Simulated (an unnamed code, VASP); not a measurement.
PbSe in VASP and in the unnamed code

Contents of INCAR:

```
PREC = Accurate
ENCUT = 520
EDIFF = 1E-6
ISMEAR = 0
SIGMA = 0.03
LREAL = F
LASPH = T
NELM = 80
ALGO = Normal
ISIF = 2
LWAVE = F
LCHARG = F
GGA = PE
IVDW = 12
NBANDS = 17
```

Contents of KPOINTS:

```
regular mesh
0
Gamma
  10 10 10
```

The input POSCAR:

```
PbSe
1.0
    0.0000000000      3.0621500000      3.0621500000
    3.0621500000      0.0000000000      3.0621500000
    3.0621500000      3.0621500000      0.0000000000
Pb Se
1 1
Direct
   -0.0428620414     -0.0428620414      0.0428620414
    0.5000000000      0.5000000000      0.5000000000
```

Input for the unnamed code:

```yaml
crystal:
  lattice:
    - [0.0, 3.06215, 3.06215]
    - [3.06215, 0.0, 3.06215]
    - [3.06215, 3.06215, 0.0]
  atoms:
    - { symbol: Pb, position: [-0.0428620414, -0.0428620414, 0.0428620414] }
    - { symbol: Se, position: [0.5, 0.5, 0.5] }
basis:
  ecutwfc: 420
kpoints:
  mp_grid: { grid: [10, 10, 10] }
hamiltonian:
  xc: pbe
  dispersion: d3bj
scf:
  occupations: { method: gaussian, width: 0.03 }
output:
  forces: true
  stress: true
  eigenvalues: true
```

Change from the starting cell: all Pb atoms moved +0.263 Å, as atom 1 towards its neighbour atom 2 (Se) at 3.062 Å.

Alike in both runs: task single point; functional PBE; dispersion D3(BJ); k mesh 10 × 10 × 10; occupations gaussian, width 0.03 eV; no spin polarisation.

```csv
,VASP,unnamed code
version,VASP 6.6.1,unnamed code
potentials or method,"VASP PAW PBE potentials, release 64 (Pb_d, Se)","scalar-relativistic, plane waves, PAW"
plane-wave cutoff (eV),520,420
valence electrons in the cell,20,30
```

```tsv
	VASP	unnamed code	unnamed code less VASP
gap on the k mesh at the Fermi level (eV)	0.85	0.84	-0.007
least direct gap on the mesh (eV)	0.85	0.84	-0.007
pressure (GPa)	1.3	1.3	+0.01
traceless stress, the component that is largest in VASP (GPa)	2.03	2.01	-0.020
rms of the force components (eV/Å)	0.239	0.235	-0.0037
```

Atom by atom the forces differ by 0.004 eV/Å (rms over components). VASP's potentials hold 20 valence electrons a cell and the unnamed code's 30, so a difference there can come from the potentials and not from the codes.

Spin-orbit coupling is off throughout.

Time and hardware:

- unnamed code: 12 s of wall time on 1 thread (processor not recorded), started by `dft run input.yaml --threads 1 --pin off --max-ram 1228MiB --backend cpu --events-out ev --progress --plain --runs-dir out`.

Each time is that of a single run on a shared host, so it is rough. A time includes anything else that the run computed. The unnamed code was a development build.
